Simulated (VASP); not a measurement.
## Y: single point with PBE

Y:

```
CELL_PARAMETERS angstrom
5.71521 0.00000 0.00000
-2.85760 4.94952 0.00000
0.00000 0.00000 3.57919
ATOMIC_POSITIONS crystal
Y 0.00000 0.00000 0.00000
Y 0.33333 0.66667 0.50000
Y 0.66667 0.33333 0.50000
```

This isn't the form of Y at room conditions, which is hcp.

```
Program                : VASP 6.6.1
Task                   : single point
Functional             : PBE
Potentials or basis    : VASP PAW PBE potentials, release 64 (Y_sv)
Cutoff                 : 520 eV
k mesh                 : 9 × 9 × 12
Occupations            : fermi-dirac, width 0.05 eV
Spin                   : collinear spin
Starting moments       : [1.0, 1.0, 1.0] μB
Dipole correction      : no
Further INCAR settings : ALGO = Normal; EDIFF = 1e-06; NBANDS = 28
```

```
Pressure                                              : -1.5 GPa
Net moment                                            : 0.00 μB per cell
Valence electrons inside the program's atomic spheres : Y 9.34, 9.42 (each value once)
```

Stress tensor (GPa, compression positive):
```
-1.56  0.00  0.00
 0.00 -1.56  0.00
 0.00  0.00 -1.41
```

Levels at points of the mesh, in eV from the Fermi level:
Spin up:
| k point | band 15 | band 16 | band 17 | band 18 | band 19 | band 20 |
| --- | --- | --- | --- | --- | --- | --- |
| (0.00, 0.00, 0.00) | 0.05 | 0.05 | 0.10 | 0.10 | 0.45 | 1.71 |
| (0.00, 0.00, 0.50) | -0.98 | -0.98 | -0.60 | -0.60 | 1.68 | 1.68 |
Spin down:
```
           k point  band 15  band 16  band 17  band 18  band 19  band 20
(0.00, 0.00, 0.00)     0.05     0.05     0.10     0.10     0.45     1.71
(0.00, 0.00, 0.50)    -0.98    -0.98    -0.60    -0.60     1.69     1.69
```

It took 21 min on 1 thread of Intel Xeon 8481C, on a shared host, peak memory 0.53 GiB.
